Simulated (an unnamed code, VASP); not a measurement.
**One calculation of Bi, two programs**

Contents of INCAR:

```
  PREC = Accurate
  ENCUT = 520
  EDIFF = 1E-6
  ISMEAR = -1
  SIGMA = 0.1
  LREAL = False
  LASPH = True
  NELM = 60
  ALGO = Normal
  ISIF = 2
  LWAVE = False
  LCHARG = False
  GGA = PS
  NBANDS = 38
```

The input KPOINTS:

```
Automatic mesh
0
Gamma
  12 12 3
```

File POSCAR:

```
Bi
1.0
    3.5594405229      0.0000000000      0.0000000000
   -1.7797202615      3.0825659161      0.0000000000
    0.0000000000      0.0000000000     11.8689403503
Bi
4
Direct
    0.0000000000      1.0000000000      0.0000000000
    0.0000000000      1.0000000000      0.5000000000
    0.3333333333      0.6666666667      0.2500000000
    0.6666666667      0.3333333333      0.7500000000
```

Input for the unnamed code:

```yaml
crystal:
  lattice:
    - [3.5594405229, 0.0, 0.0]
    - [-1.7797202615, 3.0825659161, 0.0]
    - [0.0, 0.0, 11.8689403503]
  atoms:
    - { symbol: Bi, position: [0.0, 1.0, 0.0] }
    - { symbol: Bi, position: [0.0, 1.0, 0.5] }
    - { symbol: Bi, position: [0.3333333333, 0.6666666667, 0.25] }
    - { symbol: Bi, position: [0.6666666667, 0.3333333333, 0.75] }
hamiltonian:
  xc: pbesol
  pseudopotentials:
    kind: paw
    paw:
      Bi: "pseudopotentials/Bi.paw"
basis:
  ecutwfc: 420
  fft_grid_basis: typed
kpoints:
  mp_grid: { grid: [12, 12, 3], shift: [0, 0, 0] }
magnetization:
  spin_polarized: false
scf:
  occupations: { method: fermi_dirac, width: 0.1 }
  lower_state_search: "off"
output:
  stress: true
  write_density: true
  write_potential: true
  elf: true
  volumetric_format: npy
```

Alike in both runs: task single point; functional PBEsol; k mesh 12 × 12 × 3; occupations fermi-dirac, width 0.1 eV; no spin polarisation.

|  | VASP | unnamed code |
| --- | --- | --- |
| version | VASP 6.6.1 | unnamed code |
| potentials or method | VASP PAW PBE potentials, release 64 (Bi_d) | plane waves (420 eV) with PAW, scalar-relativistic |
| plane-wave cutoff (eV) | 520 | 420 |
| valence electrons in the cell | 60 | 60 |

```csv
,VASP,unnamed code,unnamed code less VASP
pressure (GPa),-4.0,-4.0,+0.05
"traceless stress, the component that is largest in VASP (GPa)",0.34,0.34,-0.003
```

VASP's potentials were made for PBE, not for PBEsol, and the unnamed code warns of the same on its side.

Spin-orbit coupling is off throughout.

Run times:

- unnamed code: 6.4 s of wall time on 2 threads of an Arm Neoverse V1, started by `dft run input.yaml --threads 2 --pin off --max-ram 5120MiB --backend cpu --events-out ev --progress --plain --runs-dir out`.

Each run was timed once on a host shared with other jobs, which can slow it. A time includes anything else that the run computed. The unnamed code was a development build. These times show the scale of the cost.
